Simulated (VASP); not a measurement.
# Cu (Fm-3m) in VASP: single point with PBEsol+D4

Aim: the single point of Cu with PBEsol+D4.

Everything below comes from runs of VASP 6.6.1. Logs are shortened: lines on timing, memory, paths and dates and some standing lists are left out, and cuts for length are marked.

## (1) The cell of the first run

Symmetry: Fm-3m, No. 225, cubic system. Conventional cell: a = 3.534 Å, b = 3.534 Å, c = 3.534 Å, α = 90.00°, β = 90.00°, γ = 90.00°. Cu (site symmetry m-3m) has 12 Cu at 2.50 Å within 3.3 Å.

## (2) Single point, PBEsol+D4

File INCAR:

```
PREC = Accurate ; ENCUT = 600
EDIFF = 1E-6 ; ISMEAR = 0
SIGMA = 0.1 ; LREAL = F
LASPH = T ; NELM = 120
ALGO = Normal ; ISIF = 2
LWAVE = F ; LCHARG = F
GGA = PS ; IVDW = 13
NBANDS = 12 ; GGA_COMPAT = F
```

File KPOINTS:

```
Automatic mesh
0
Gamma
  20 20 20
```

File POSCAR:

```
Cu
1.0
    0.0000000000      1.7668828405      1.7668828405
    1.7668828405      0.0000000000      1.7668828405
    1.7668828405      1.7668828405      0.0000000000
Cu
1
Direct
    0.0000000000      0.0000000000      0.0000000000
```

Potentials or basis: VASP PAW PBE potentials, release 64 (Cu).

The run is started by

```bash
cat potpaw_PBE.64/Cu/POTCAR > POTCAR
mpirun -np 1 vasp_std > vasp.out
```

OUTCAR:

```text
PREC = Accurate
   ENCUT = 600
   EDIFF = 1E-6
   ISMEAR = 0
   LREAL = F
   LASPH = T
   NELM = 120
   ISIF = 2
   GGA = PS
   IVDW = 13

 ion  position               nearest neighbor table
   1  0.000  0.000  0.000-

  LATTYP: Found a face centered cubic cell.
 ALAT       =     3.5337656810

  Lattice vectors:

 A1 = (   0.0000000000,   1.7668828405,   1.7668828405)
 A2 = (   1.7668828405,   0.0000000000,   1.7668828405)
 A3 = (   1.7668828405,   1.7668828405,   0.0000000000)

Analysis of symmetry for initial positions (statically):
=====================================================================
 Subroutine PRICEL returns:
 Original cell was already a primitive cell.

 Routine SETGRP: Setting up the symmetry group for a
 face centered cubic supercell.

 Subroutine GETGRP returns: Found 48 space group operations
 (whereof 48 operations were pure point group operations)
 out of a pool of 48 trial point group operations.

The static configuration has the point symmetry O_h .

Analysis of symmetry for dynamics (positions and initial velocities):
=====================================================================
 Subroutine PRICEL returns:
 Original cell was already a primitive cell.

 Routine SETGRP: Setting up the symmetry group for a
 face centered cubic supercell.

 Subroutine GETGRP returns: Found 48 space group operations
 (whereof 48 operations were pure point group operations)
 out of a pool of 48 trial point group operations.

The dynamic configuration has the point symmetry O_h .

 Subroutine INISYM returns: Found 48 space group operations
 (whereof 48 operations are pure point group operations),
 and found     1 'primitive' translations

----------------------------------------------------------------------------------------

                                     Primitive cell

  volume of cell :      11.0320

  direct lattice vectors                    reciprocal lattice vectors
     0.000000000  1.766882841  1.766882841    -0.282984241  0.282984241  0.282984241
     1.766882841  0.000000000  1.766882841     0.282984241 -0.282984241  0.282984241
     1.766882841  1.766882841  0.000000000     0.282984241  0.282984241 -0.282984241

  length of vectors
     2.498749676  2.498749676  2.498749676     0.490143084  0.490143084  0.490143084

  position of ions in fractional coordinates (direct lattice)
     0.000000000  0.000000000  0.000000000

  ion indices of the primitive-cell ions
   primitive index   ion index
                 1           1

----------------------------------------------------------------------------------------

 KPOINTS: Automatic mesh

Automatic generation of k-mesh.
 Grid dimensions read from file:
 generate k-points for:   20   20   20

 Generating k-lattice:

  Cartesian coordinates                     Fractional coordinates (reciprocal lattice)
    -0.014149212  0.014149212  0.014149212     0.050000000  0.000000000  0.000000000
     0.014149212 -0.014149212  0.014149212     0.000000000  0.050000000  0.000000000
     0.014149212  0.014149212 -0.014149212     0.000000000  0.000000000  0.050000000

  Length of vectors
     0.024507154  0.024507154  0.024507154

  Shift w.r.t. Gamma in fractional coordinates (k-lattice)
     0.000000000  0.000000000  0.000000000

 Subroutine IBZKPT returns following result:
 ===========================================

 Found    256 irreducible k-points:

 Following reciprocal coordinates:
            Coordinates               Weight
  0.000000  0.000000  0.000000      1.000000
  0.050000  0.000000  0.000000      8.000000
  0.100000  0.000000  0.000000      8.000000
  0.150000  0.000000  0.000000      8.000000
  0.200000  0.000000  0.000000      8.000000
  0.250000  0.000000  0.000000      8.000000
[... 16 lines left out ...]
 -0.400000  0.050000  0.000000     24.000000
 -0.350000  0.050000  0.000000     24.000000
 [... further k-points ...]
   k-points           NKPTS =    256   k-points in BZ     NKDIM =    256   number of bands    NBANDS=     12
   number of dos      NEDOS =    301   number of ions     NIONS =      1
   total plane-waves  NPLWV =   8000
   dimension x,y,z NGX =    20 NGY =   20 NGZ =   20
   dimension x,y,z NGXF=    40 NGYF=   40 NGZF=   40
   ions per type =               1
   NGX,Y,Z   is equivalent  to a cutoff of  13.31, 13.31, 13.31 a.u.
   NGXF,Y,Z  is equivalent  to a cutoff of  26.61, 26.61, 26.61 a.u.
 SYSTEM =  unknown system
   PREC   = accura    normal or accurate (medium, high low for compatibility)
   ISTART =      0    job   : 0-new  1-cont  2-samecut
   ICHARG =      2    charge: 1-file 2-atom 10-const
   ISPIN  =      1    spin polarized calculation?
   LNONCOLLINEAR =      F non collinear calculations
   LSORBIT =      F    spin-orbit coupling
   LASPH  =      T    aspherical Exc in radial PAW
   ENCUT  =  600.0 eV  44.10 Ry    6.64 a.u.   4.99  4.99  4.99*2*pi/ulx,y,z
   NELM   =    120;   NELMIN=  2; NELMDL= -5     # of ELM steps
   EDIFF  = 0.1E-05   stopping-criterion for ELM
   LREAL  =      F    real-space projection
   EDIFFG = 0.1E-04   stopping-criterion for IOM
   NSW    =      0    number of steps for IOM
   IBRION =     -1    ionic relax: 0-MD 1-quasi-New 2-CG
   NFREE  =      0    steps in history (QN), initial steepest desc. (CG)
   ISIF   =      2    stress and relaxation
   ISYM   =      2    0-nonsym 1-usesym 2-fastsym
   POTIM  = 0.5000    time-step for ionic-motion
   TEBEG  =    0.0;   TEEND  =   0.0 temperature during run
   PSTRESS=    0.0 pullay stress
   NELECT =      11.0000    total number of electrons
   NUPDOWN=      -1.0000    fix difference up-down
   EMIN   =  10.00;   EMAX   =-10.00  energy-range for DOS
   EFERMI =   0.00;   METHOD = LEGACY
   ISMEAR =     0;   SIGMA  =   0.10  broadening in eV -4-tet -1-fermi 0-gaus
   EFERMI_NEDOS =   21; number of points for ismear=-14 and -15
   IALGO  =     38    algorithm
   IMIX   =      4    mixing-type and parameters
     AMIX     =   0.40;   BMIX     =  1.00
     AMIX_MAG =   1.60;   BMIX_MAG =  1.00
  volume/ion in A,a.u.               =      11.03        74.45
  Fermi-wavevector in a.u.,A,eV,Ry     =   1.635515  3.090676 36.394369  2.674911
  Thomas-Fermi vector in A             =   2.726975
   LORBIT       =      0    0 simple, 1 ext, 2 COOP (PROOUT), +10 PAW based schemes
   GGA     = PS    functional components
   LHFCALC =     F    Hartree Fock is set to
   AEXX    =    0.0000 exact exchange contribution
   IVDW    =    13    specifies the selected vdW correction
   LEPSILON=     F    determine dielectric tensor
   LRPA    =     F    only Hartree local field effects (RPA)
 non-spin polarized calculation
 Gauss-broadening in eV      SIGMA  =   0.10
  energy-cutoff  :      600.00
  volume of cell :       11.03
 maximum number of plane-waves:       380
   NGX =  9   NGY =  9   NGZ =  9

 number of electron      11.0000006 magnetization

 Free energy of the ion-electron system (eV)
  ---------------------------------------------------
  ext. energy  EPLUGINS =         0.00000000
  ---------------------------------------------------
  free energy    TOTEN  =        -4.30472475 eV

  energy without entropy =       -4.30344600  energy(sigma->0) =       -4.30408538

 E-fermi :   8.2433     XC(G=0): -13.3107

 val. band max:        8.1894265708   @ k =   0.4500   0.3000   0.0000
 cond. band min:       8.2517219048   @ k =  -0.4500   0.1000   0.0000
 fundamental gap:      0.0622953340
 Fermi energy:         8.2433026464

 k-point     1 :       0.0000    0.0000    0.0000
  band No.  band energies     occupation
      1      -1.6491      2.00000
      2       5.0298      2.00000
      3       5.0298      2.00000
      4       5.0298      2.00000
      5       5.9547      2.00000
      6       5.9547      2.00000
      7      31.3991      0.00000
      8      34.5507      0.00000
      9      34.5507      0.00000
     10      34.5507      0.00000
     11      37.1019      0.00000
     12      37.1019      0.00000

 k-point     2 :       0.0500    0.0000    0.0000
  band No.  band energies     occupation
      1      -1.5533      2.00000
      2       5.0077      2.00000
      3       5.0492      2.00000
      4       5.0492      2.00000
      5       5.9467      2.00000
      6       5.9467      2.00000
      7      30.9673      0.00000
      8      33.2134      0.00000
      9      34.2409      0.00000
     10      34.2409      0.00000
     11      37.5401      0.00000
     12      37.5401      0.00000

 k-point     3 :       0.1000    0.0000    0.0000
  band No.  band energies     occupation
      1      -1.2686      2.00000
      2       4.9463      2.00000
      3       5.1011      2.00000
      4       5.1011      2.00000
      5       5.9286      2.00000
      6       5.9286      2.00000
      7      29.0762      0.00000
      8      32.3485      0.00000
      9      33.6403      0.00000
     10      33.6403      0.00000
     11      38.4844      0.00000
     12      38.4845      0.00000
[... 286 lines left out ...]
 k-point    23 :      -0.4000    0.0500    0.0000
  band No.  band energies     occupation
      1       2.6694      2.00000
      2       5.0029      2.00000
      3       5.0554      2.00000
      4       5.7634      2.00000
      5       6.4456      2.00000
      6       6.9086      2.00000
      7      14.0481      0.00000
      8      28.8389      0.00000
      9      30.8199      0.00000
     10      31.7610      0.00000
     11      34.6251      0.00000
     12      36.0689      0.00000

 k-point    24 :      -0.3500    0.0500    0.0000
  band No.  band energies     occupation
      1       2.3131      2.00000
      2       5.0594      2.00000
      3       5.1046      2.00000
      4       5.2039      2.00000
      5       6.3013      2.00000
      6       6.6055      2.00000
      7      15.9436      0.00000
      8      28.8108      0.00000
      9      31.1979      0.00000
     10      32.5334      0.00000
     11      34.6916      0.00000
     12      36.5461      0.00000

 [... further k-points ...]

------------------------ aborting loop because EDIFF is reached ----------------------------------------

  DFT-D4 for vdW energy calculation

  Edisp (eV):   -0.34459

  FORCE on cell =-STRESS in cart. coord.  units (eV):
  Direction    XX          YY          ZZ          XY          YZ          ZX
  --------------------------------------------------------------------------------------
  -------------------------------------------------------------------------------------
  Total       0.06005     0.06005     0.06005     0.00000     0.00000    -0.00000
  in kB       8.72065     8.72065     8.72065     0.00000     0.00000    -0.00000
  external pressure =        8.72 kB  Pullay stress =        0.00 kB

 VOLUME and BASIS-vectors are now :
 -----------------------------------------------------------------------------
  energy-cutoff  :      600.00
  volume of cell :       11.03
      direct lattice vectors                 reciprocal lattice vectors
     0.000000000  1.766882841  1.766882841    -0.282984241  0.282984241  0.282984241
     1.766882841  0.000000000  1.766882841     0.282984241 -0.282984241  0.282984241
     1.766882841  1.766882841  0.000000000     0.282984241  0.282984241 -0.282984241

 POSITION                                       TOTAL-FORCE (eV/Angst)
 -----------------------------------------------------------------------------------
      0.00000      0.00000      0.00000        -0.000000      0.000000      0.000000
 -----------------------------------------------------------------------------------
    total drift:                                0.000000     -0.000000      0.000000

  FREE ENERGIE OF THE ION-ELECTRON SYSTEM (eV)
  ---------------------------------------------------
  free  energy   TOTEN  =        -4.6493175550 eV

  energy  without entropy=       -4.6480388012  energy(sigma->0) =       -4.64867818
```

Wall time 19 s (1 thread of Intel Xeon (Emerald Rapids), shared host); peak memory 0.16 GiB.

Results:

- Free energy: -4.6493 eV
- Pressure: 0.9 GPa
- Band gap on the k mesh: zero (an odd number of electrons rules out a gap without spin polarisation)
- Dispersion energy per atom: -0.345 eV

Caveat: the PAW data sets were made with another functional, which shifts forces and pressure a little.

The gap in the log of VASP goes by the Fermi energy; the results here count the filled bands.